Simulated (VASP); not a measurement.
# ScAlSbP3 (Amm2) in VASP: further runs

Runs on ScAlSbP3. Level: PBE. Tasks: single point.

Everything below comes from runs of VASP 6.6.1. Logs are shortened: lines on timing, memory, paths and dates and some standing lists are left out, and cuts for length are marked.

## (1) The cell of the first run

It takes space group Amm2 (No. 38, orthorhombic). Conventional cell: a = 6.106 Å, b = 6.818 Å, c = 6.792 Å, α = 90.00°, β = 90.00°, γ = 90.00°. Within 3.2 Å of Sc (site symmetry mm2) lie 1 Al at 2.41 Å and 1 P at 2.90 Å and 2 Sb at 3.07 Å. Al (site symmetry mm2) has 1 P at 1.49 Å within 2.0 Å. Within 2.4 Å of Sb (site symmetry mm2) lie 2 P at 1.83 Å. Within 2.0 Å of P (site symmetry mm2) lie 1 Al at 1.49 Å. P (site symmetry m) has 1 Sb at 1.83 Å within 2.4 Å.

The cell was generated, and may not be a known phase.

## (2) Single point, PBE

INCAR reads:

```
PREC = Accurate
ENCUT = 520
EDIFF = 1E-6
ISMEAR = 0
SIGMA = 0.1
LREAL = False
LASPH = True
NELM = 100
ALGO = Normal
ISIF = 2
LWAVE = False
LCHARG = False
GGA = PE
NBANDS = 26
```

KPOINTS reads:

```
Automatic mesh
0
Gamma
  4 4 4
```

POSCAR reads:

```
ScAlSbP3
1.0
    6.1063220800      0.0000000000      0.0000000000
    0.0000000000      3.4088225000      3.3958240000
    0.0000000000     -3.4088225000      3.3958240000
Sc Al Sb P
1 1 1 3
Direct
    0.0000000000      0.0740423000      0.0740423000
    0.0000000000      0.7193271100      0.7193271100
    0.5000000000      0.1257656500      0.1257656500
    0.0000000000      0.5004923200      0.5004923200
    0.5000000000      0.0912904700      0.5042621800
    0.5000000000      0.5042621800      0.0912904700
```

Potentials or basis: VASP PAW PBE potentials, release 64 (Sc_sv, Al, Sb, P).

Launch:

```
$ cat potpaw_PBE.64/Sc_sv/POTCAR potpaw_PBE.64/Al/POTCAR potpaw_PBE.64/Sb/POTCAR potpaw_PBE.64/P/POTCAR > POTCAR
$ mpirun -np 1 vasp_std > vasp.out
```

OUTCAR:

```text
PREC = Accurate
   ENCUT = 520
   EDIFF = 1E-6
   ISMEAR = 0
   LREAL = False
   LASPH = True
   NELM = 100
   ISIF = 2
   GGA = PE

 ion  position               nearest neighbor table
   1  0.000  0.074  0.074-   2 2.41   4 2.90   3 3.07   3 3.07
   2  0.000  0.719  0.719-   4 1.49   1 2.41
   3  0.500  0.126  0.126-   5 1.83   6 1.83   5 2.99   6 2.99   1 3.07   1 3.07
   4  0.000  0.500  0.500-   2 1.49   1 2.90
   5  0.500  0.091  0.504-   3 1.83   6 2.82   3 2.99
   6  0.500  0.504  0.091-   3 1.83   5 2.82   3 2.99

 -----------------------------------------------------------------------------
|                                                                             |
|           W    W    AA    RRRRR   N    N  II  N    N   GGGG   !!!           |
|           W    W   A  A   R    R  NN   N  II  NN   N  G    G  !!!           |
|           W    W  A    A  R    R  N N  N  II  N N  N  G       !!!           |
|           W WW W  AAAAAA  RRRRR   N  N N  II  N  N N  G  GGG   !            |
|           WW  WW  A    A  R   R   N   NN  II  N   NN  G    G                |
|           W    W  A    A  R    R  N    N  II  N    N   GGGG   !!!           |
|                                                                             |
|     The distance between some ions is very small. Please check the          |
|     nearest-neighbor list in the OUTCAR file.                               |
|     I HOPE YOU KNOW WHAT YOU ARE DOING!                                     |
|                                                                             |
 -----------------------------------------------------------------------------

  LATTYP: Found a base centered orthorhombic cell.
 ALAT       =     6.7916480000
 B/A-ratio  =     1.0038277897
 C/A-ratio  =     0.8990928387

  Lattice vectors:

 A1 = (   0.0000000000,   3.4088225000,   3.3958240000)
 A2 = (   0.0000000000,  -3.4088225000,   3.3958240000)
 A3 = (   6.1063220800,   0.0000000000,   0.0000000000)

Analysis of symmetry for initial positions (statically):
=====================================================================
 Subroutine PRICEL returns:
 Original cell was already a primitive cell.

 Routine SETGRP: Setting up the symmetry group for a
 base centered orthorhombic supercell.

 Subroutine GETGRP returns: Found  4 space group operations
 (whereof  4 operations were pure point group operations)
 out of a pool of  8 trial point group operations.

The static configuration has the point symmetry C_2v.

Analysis of symmetry for dynamics (positions and initial velocities):
=====================================================================
 Subroutine PRICEL returns:
 Original cell was already a primitive cell.

 Routine SETGRP: Setting up the symmetry group for a
 base centered orthorhombic supercell.

 Subroutine GETGRP returns: Found  4 space group operations
 (whereof  4 operations were pure point group operations)
 out of a pool of  8 trial point group operations.

The dynamic configuration has the point symmetry C_2v.

 Subroutine INISYM returns: Found  4 space group operations
 (whereof  4 operations are pure point group operations),
 and found     1 'primitive' translations

----------------------------------------------------------------------------------------

                                     Primitive cell

  volume of cell :     141.3707

  direct lattice vectors                    reciprocal lattice vectors
     6.106322080  0.000000000  0.000000000     0.163764699  0.000000000  0.000000000
     0.000000000  3.408822500  3.395824000     0.000000000  0.146678215  0.147239668
     0.000000000 -3.408822500  3.395824000     0.000000000 -0.146678215  0.147239668

  length of vectors
     6.106322080  4.811620463  4.811620463     0.163764699  0.207831708  0.207831708

  position of ions in fractional coordinates (direct lattice)
     0.000000000  0.074042300  0.074042300
     0.000000000  0.719327110  0.719327110
     0.500000000  0.125765650  0.125765650
     0.000000000  0.500492320  0.500492320
     0.500000000  0.091290470  0.504262180
     0.500000000  0.504262180  0.091290470

  ion indices of the primitive-cell ions
   primitive index   ion index
                 1           1
                 2           2
                 3           3
                 4           4
                 5           5
                 6           6

----------------------------------------------------------------------------------------

 KPOINTS: Automatic mesh

Automatic generation of k-mesh.
 Grid dimensions read from file:
 generate k-points for:    4    4    4

 Generating k-lattice:

  Cartesian coordinates                     Fractional coordinates (reciprocal lattice)
     0.040941175  0.000000000  0.000000000     0.250000000  0.000000000  0.000000000
     0.000000000  0.036669554  0.036809917     0.000000000  0.250000000 -0.000000000
     0.000000000 -0.036669554  0.036809917     0.000000000 -0.000000000  0.250000000

  Length of vectors
     0.040941175  0.051957927  0.051957927

  Shift w.r.t. Gamma in fractional coordinates (k-lattice)
     0.000000000  0.000000000  0.000000000

 Subroutine IBZKPT returns following result:
 ===========================================

 Found     21 irreducible k-points:

 Following reciprocal coordinates:
            Coordinates               Weight
  0.000000  0.000000  0.000000      1.000000
  0.250000  0.000000  0.000000      2.000000
  0.500000  0.000000  0.000000      1.000000
  0.000000  0.250000  0.000000      4.000000
  0.250000  0.250000  0.000000      8.000000
  0.500000  0.250000  0.000000      4.000000
[... 13 lines left out ...]
  0.250000  0.500000  0.500000      2.000000
  0.500000  0.500000  0.500000      1.000000
   k-points           NKPTS =     21   k-points in BZ     NKDIM =     21   number of bands    NBANDS=     26
   number of dos      NEDOS =    301   number of ions     NIONS =      6
   total plane-waves  NPLWV =  62208
   dimension x,y,z NGX =    48 NGY =   36 NGZ =   36
   dimension x,y,z NGXF=    96 NGYF=   72 NGZF=   72
   ions per type =               1   1   1   3
   NGX,Y,Z   is equivalent  to a cutoff of  13.07, 12.44, 12.44 a.u.
   NGXF,Y,Z  is equivalent  to a cutoff of  26.14, 24.88, 24.88 a.u.
 SYSTEM =  unknown system
   PREC   = accura    normal or accurate (medium, high low for compatibility)
   ISTART =      0    job   : 0-new  1-cont  2-samecut
   ICHARG =      2    charge: 1-file 2-atom 10-const
   ISPIN  =      1    spin polarized calculation?
   LNONCOLLINEAR =      F non collinear calculations
   LSORBIT =      F    spin-orbit coupling
   LASPH  =      T    aspherical Exc in radial PAW
   ENCUT  =  520.0 eV  38.22 Ry    6.18 a.u.  11.35  8.95  8.95*2*pi/ulx,y,z
   NELM   =    100;   NELMIN=  2; NELMDL= -5     # of ELM steps
   EDIFF  = 0.1E-05   stopping-criterion for ELM
   LREAL  =      F    real-space projection
   EDIFFG = 0.1E-04   stopping-criterion for IOM
   NSW    =      0    number of steps for IOM
   IBRION =     -1    ionic relax: 0-MD 1-quasi-New 2-CG
   NFREE  =      0    steps in history (QN), initial steepest desc. (CG)
   ISIF   =      2    stress and relaxation
   ISYM   =      2    0-nonsym 1-usesym 2-fastsym
   POTIM  = 0.5000    time-step for ionic-motion
   TEBEG  =    0.0;   TEEND  =   0.0 temperature during run
   PSTRESS=    0.0 pullay stress
   NELECT =      34.0000    total number of electrons
   NUPDOWN=      -1.0000    fix difference up-down
   EMIN   =  10.00;   EMAX   =-10.00  energy-range for DOS
   EFERMI =   0.00;   METHOD = LEGACY
   ISMEAR =     0;   SIGMA  =   0.10  broadening in eV -4-tet -1-fermi 0-gaus
   EFERMI_NEDOS =   21; number of points for ismear=-14 and -15
   IALGO  =     38    algorithm
   IMIX   =      4    mixing-type and parameters
     AMIX     =   0.40;   BMIX     =  1.00
     AMIX_MAG =   1.60;   BMIX_MAG =  1.00
  volume/ion in A,a.u.               =      23.56       159.00
  Fermi-wavevector in a.u.,A,eV,Ry     =   1.018079  1.923890 14.102226  1.036484
  Thomas-Fermi vector in A             =   2.151516
   LORBIT       =      0    0 simple, 1 ext, 2 COOP (PROOUT), +10 PAW based schemes
   GGA     = PE    functional components
   LHFCALC =     F    Hartree Fock is set to
   AEXX    =    0.0000 exact exchange contribution
   IVDW    =     0    specifies the selected vdW correction
   LEPSILON=     F    determine dielectric tensor
   LRPA    =     F    only Hartree local field effects (RPA)
 non-spin polarized calculation
 Gauss-broadening in eV      SIGMA  =   0.10
  energy-cutoff  :      520.00
  volume of cell :      141.37
 maximum number of plane-waves:      3856
 NGX is ok and might be reduce to    48

 number of electron      33.9999998 magnetization

 Free energy of the ion-electron system (eV)
  ---------------------------------------------------
  ext. energy  EPLUGINS =         0.00000000
  ---------------------------------------------------
  free energy    TOTEN  =        -4.85480447 eV

  energy without entropy =       -4.83672592  energy(sigma->0) =       -4.84576519

 E-fermi :   4.8732     XC(G=0):  -9.1638

 val. band max:        4.8616585568   @ k =   0.5000   0.5000   0.2500
 cond. band min:       4.8932171774   @ k =   0.5000   0.0000   0.0000
 fundamental gap:      0.0315586206
 Fermi energy:         4.8732472980

 k-point     1 :       0.0000    0.0000    0.0000
  band No.  band energies     occupation
      1     -45.7610      2.00000
      2     -24.5173      2.00000
      3     -24.4376      2.00000
      4     -24.2067      2.00000
      5     -10.6364      2.00000
      6      -5.6857      2.00000
[... 18 lines left out ...]
     25       9.1160      0.00000
     26       9.3997      0.00000

 k-point     2 :       0.2500    0.0000    0.0000
  band No.  band energies     occupation
      1     -45.7610      2.00000
      2     -24.5173      2.00000
      3     -24.4376      2.00000
      4     -24.2067      2.00000
      5     -10.6201      2.00000
      6      -5.7282      2.00000
[... 543 lines left out ...]
 k-point    21 :       0.5000    0.5000    0.5000
  band No.  band energies     occupation
      1     -45.7609      2.00000
      2     -24.5195      2.00000
      3     -24.4372      2.00000
      4     -24.2093      2.00000
      5     -10.1740      2.00000
      6      -6.2345      2.00000
[... 18 lines left out ...]
     25       9.6416      0.00000
     26       9.9175      0.00000

------------------------ aborting loop because EDIFF is reached ----------------------------------------

  FORCE on cell =-STRESS in cart. coord.  units (eV):
  Direction    XX          YY          ZZ          XY          YZ          ZX
  --------------------------------------------------------------------------------------
  -------------------------------------------------------------------------------------
  Total       -1.7500842     51.6932891    109.4908723      0.0000000      0.0000000      0.0000000
  in kB      -19.8339976    585.8487178   1240.8784259      0.0000000      0.0000000      0.0000000
  external PRESSURE =     602.2977154 kB  Pullay stress =       0.0000000 kB

 VOLUME and BASIS-vectors are now :
 -----------------------------------------------------------------------------
  energy-cutoff  :      520.00
  volume of cell :      141.37
      direct lattice vectors                 reciprocal lattice vectors
     6.106322080  0.000000000  0.000000000     0.163764699  0.000000000  0.000000000
     0.000000000  3.408822500  3.395824000     0.000000000  0.146678215  0.147239668
     0.000000000 -3.408822500  3.395824000     0.000000000 -0.146678215  0.147239668

 POSITION                                       TOTAL-FORCE (eV/Angst)
 -----------------------------------------------------------------------------------
      0.00000      0.00000      0.50287         0.000000      0.000000      4.697753
      0.00000      0.00000      4.88542         0.000000      0.000000     39.526843
      3.05316      0.00000      0.85416         0.000000      0.000000    -31.469132
      0.00000      0.00000      3.39917         0.000000      0.000000    -43.953111
      3.05316     -1.40775      2.02239         0.000000    -19.544121     15.598824
      3.05316      1.40775      2.02239         0.000000     19.544121     15.598824
 -----------------------------------------------------------------------------------
    total drift:                                0.000000     -0.000000     -0.000392

  FREE ENERGIE OF THE ION-ELECTRON SYSTEM (eV)
  ---------------------------------------------------
  free  energy   TOTEN  =        -4.8548044693 eV

  energy  without entropy=       -4.8367259182  energy(sigma->0) =       -4.84576519
```

Wall time 2.6 min (1 thread of Intel Xeon 8259CL, shared host); peak memory 0.29 GiB.

Results:

| Quantity | Value |
| --- | --- |
| Free energy | -4.8548 eV |
| Pressure | 60.2 GPa |
| Largest force | 43.953 eV/Å |
| Band gap on the k mesh | zero (bands 17 and 18 overlap by 0.19 eV) |

Forces in eV/Å, atoms in the order of the input:
```
Sc    0.000   0.000   4.698
Al    0.000   0.000  39.527
Sb    0.000   0.000 -31.469
P     0.000   0.000 -43.953
P     0.000 -19.544  15.599
P     0.000  19.544  15.599
```

Caveat: atoms lie so close that the PAW spheres overlap strongly, which falsifies energies and pressures; the stress differs along the axes, from -2 to 124 GPa; semilocal functionals underestimate gaps, and a narrow one can read as zero; spin-orbit coupling is left out, which moves the levels of the heavy elements; forces of over 1 eV/Å act on the atoms, so gaps and moduli don't describe the material at rest.

## (3) Single point, PBE

This run uses another cell than the first one, of 24.15 Å³/atom.

INCAR reads:

```
PREC = Accurate
ENCUT = 520
EDIFF = 1E-6
ISMEAR = 0
SIGMA = 0.1
LREAL = F
LASPH = T
NELM = 60
ALGO = Normal
ISIF = 2
LWAVE = F
LCHARG = T
GGA = PE
LELF = T
LVHAR = T
NBANDS = 26
```

KPOINTS reads:

```
regular mesh
0
Gamma
  4 4 4
```

POSCAR reads:

```
ScAlSbP3
1.0
    4.8595197648      0.0000000000      0.0000000000
    0.0000000000      3.5296223508      4.2238350027
    0.0000000000     -3.5296223508      4.2238350027
Sc Al Sb P
1 1 1 3
Direct
    0.0000000000      0.2492557316      0.2492557316
    0.0000000000      0.8060414356      0.8060414356
    0.5000000000     -0.0397652467     -0.0397652467
    0.0000000000      0.5397613569      0.5397613569
    0.5000000000      0.0688350668      0.3910516859
    0.5000000000      0.3910516859      0.0688350668
```

Potentials or basis: VASP PAW PBE potentials, release 64 (Sc_sv, Al, Sb, P).

Launch:

```
$ cat potpaw_PBE.64/Sc_sv/POTCAR potpaw_PBE.64/Al/POTCAR potpaw_PBE.64/Sb/POTCAR potpaw_PBE.64/P/POTCAR > POTCAR
$ mpirun -np 1 vasp_std > vasp.out
```

Wall time 2.7 min (1 thread of Intel Xeon 8259CL, shared host); peak memory 0.29 GiB.

It converged, with:

- Free energy: -29.9818 eV
- Pressure: 0.1 GPa
- Largest force: 0.037 eV/Å
- Band gap on the k mesh: zero (bands 17 and 18 overlap by 0.85 eV)

Forces on the atoms (eV/Å):
```
Sc   0.000  0.000 -0.010
Al   0.000  0.000 -0.016
Sb   0.000  0.000 -0.032
P    0.000  0.000  0.037
P    0.000  0.025  0.010
P    0.000 -0.025  0.010
```

Stress tensor (GPa, compression positive):
```
 0.18  0.00  0.00
 0.00 -0.08  0.00
 0.00  0.00  0.09
```

Levels at points of the mesh, in eV from the Fermi level:
```tsv
k point	band 13	band 14	band 15	band 16	band 17	band 18	band 19	band 20	band 21	band 22
(0.00, 0.00, 0.00)	-2.26	-1.71	-0.92	-0.77	-0.77	-0.45	1.40	1.90	2.21	2.88
(0.50, 0.00, 0.00)	-2.46	-2.08	-1.95	-1.17	-0.47	0.93	1.34	1.50	1.93	2.28
(0.00, 0.50, 0.00)	-2.51	-1.33	-1.15	-1.04	-0.01	0.31	0.77	1.26	1.57	2.28
(0.50, 0.50, 0.00)	-2.61	-1.61	-1.23	-0.72	-0.69	0.77	1.11	1.60	1.90	2.56
(0.00, 0.50, 0.50)	-2.30	-1.90	-1.56	-0.76	-0.55	-0.19	0.75	1.99	2.02	2.36
(0.50, 0.50, 0.50)	-2.05	-1.85	-0.32	-0.02	0.41	0.73	1.38	1.97	2.01	2.13
```

Caveat: spin-orbit coupling is left out, which moves the levels of the heavy elements.

## (4) Single point, PBE

This run uses another cell than the first one, of 23.82 Å³/atom.

INCAR reads:

```
SYSTEM = ScAlSbP3
ALGO     = Normal         ! electronic algorithm
EDIFF    = 1E-6           ! SCF threshold, eV
ENCUT    = 520            ! plane-wave cutoff, eV
GGA      = PE             ! functional
ISIF     = 2              ! what is computed and relaxed
ISMEAR   = 0              ! smearing method
LASPH    = .True.         ! aspherical terms in the spheres
LCHARG   = .False.        ! write CHGCAR
LREAL    = .False.        ! projectors in reciprocal space
LWAVE    = .False.        ! write WAVECAR
NBANDS   = 26             ! bands
NELM     = 60             ! most SCF steps
PREC     = Accurate       ! precision mode
SIGMA    = 0.1            ! smearing width, eV
```

KPOINTS reads:

```
k-points
0
Gamma
  8 8 8
  0 0 0
```

POSCAR reads:

```
ScAlSbP3
1.0
    4.8685836995      0.0000000000      0.0000000000
    0.0000000000      3.4872396159      4.2085638748
    0.0000000000     -3.4872396159      4.2085638748
Sc Al Sb P
1 1 1 3
Direct
    0.0000000000      0.2453604739      0.2453604739
    0.0000000000      0.8047523947      0.8047523947
    0.5000000000      0.9615067583      0.9615067583
    0.0000000000      0.5380181331      0.5380181331
    0.5000000000      0.0694750813      0.3960671888
    0.5000000000      0.3960671888      0.0694750813
```

Launch:

```
$ cat potpaw_PBE.64/Sc_sv/POTCAR potpaw_PBE.64/Al/POTCAR potpaw_PBE.64/Sb/POTCAR potpaw_PBE.64/P/POTCAR > POTCAR
$ mpirun -np 1 vasp_std > vasp.out
```

Wall time 14 min (1 thread of Intel Xeon 8259CL, shared host); peak memory 0.54 GiB.

It converged, with:

| Item | Value |
| --- | --- |
| Free energy | -30.0252 eV |
| Pressure | 0.1 GPa |
| Largest force | 0.028 eV/Å |
| Band gap on the k mesh | zero (bands 17 and 18 overlap by 0.99 eV) |

Forces on the atoms (eV/Å):
```
Sc   0.000  0.000 -0.011
Al   0.000  0.000 -0.017
Sb   0.000  0.000 -0.014
P    0.000  0.000  0.024
P    0.000  0.026  0.009
P    0.000 -0.026  0.009
```

Stress tensor (GPa, compression positive):
```
 0.15  0.00  0.00
 0.00 -0.07  0.00
 0.00  0.00  0.09
```

Levels at points of the mesh, in eV from the Fermi level:
| k point | band 14 | band 15 | band 16 | band 17 | band 18 | band 19 | band 20 | band 21 |
| --- | --- | --- | --- | --- | --- | --- | --- | --- |
| (0.00, 0.00, 0.00) | -1.84 | -1.01 | -0.90 | -0.90 | -0.48 | 1.23 | 1.78 | 2.05 |
| (0.50, 0.00, 0.00) | -2.19 | -2.07 | -1.37 | -0.59 | 0.79 | 1.26 | 1.46 | 1.93 |
| (0.00, 0.50, 0.00) | -1.46 | -1.21 | -1.15 | -0.08 | 0.17 | 0.66 | 1.13 | 1.40 |
| (0.50, 0.50, 0.00) | -1.71 | -1.35 | -0.79 | -0.72 | 0.68 | 1.00 | 1.43 | 1.82 |
| (0.00, 0.50, 0.50) | -2.05 | -1.68 | -0.92 | -0.64 | -0.29 | 0.65 | 1.92 | 1.93 |
| (0.50, 0.50, 0.50) | -1.84 | -0.35 | -0.10 | 0.25 | 0.72 | 1.27 | 1.76 | 1.99 |

Caveat: spin-orbit coupling is left out, which moves the levels of the heavy elements.

## (5) The runs side by side

```tsv
cell	k mesh	gap on the mesh (eV)	pressure (GPa)	largest force (eV/Å)
a = 6.106, b = 4.812, c = 4.812 Å, angles 90.2, 90.0, 90.0°, 6 atoms, atomic positions A	4 × 4 × 4	none	60.2	43.95
a = 4.860, b = 5.504, c = 5.504 Å, angles 79.8, 90.0, 90.0°, 6 atoms, atomic positions B	4 × 4 × 4	none	0.1	0.04
a = 4.869, b = 5.466, c = 5.466 Å, angles 79.3, 90.0, 90.0°, 6 atoms, atomic positions C	8 × 8 × 8	none	0.1	0.03
```

Alike in all rows: task single point; level PBE; potentials or basis VASP PAW PBE potentials, release 64 (Sc_sv, Al, Sb, P); no spin polarisation; cutoff (eV) 520; smearing gaussian 0.1 eV.

Caveats: spin-orbit coupling is left out, which moves the levels of the heavy elements; atoms lie so close that the PAW spheres overlap strongly, which falsifies energies and pressures (at least some runs); the stress differs along the axes, from -2 to 124 GPa (at least some runs); semilocal functionals underestimate gaps, and a narrow one can read as zero (at least some runs); forces of over 1 eV/Å act on the atoms, so gaps and moduli don't describe the material at rest (at least some runs).

Absolute energies hang on the potentials; compare differences alone.

The gap in the log of VASP goes by the Fermi energy; the results here count the filled bands.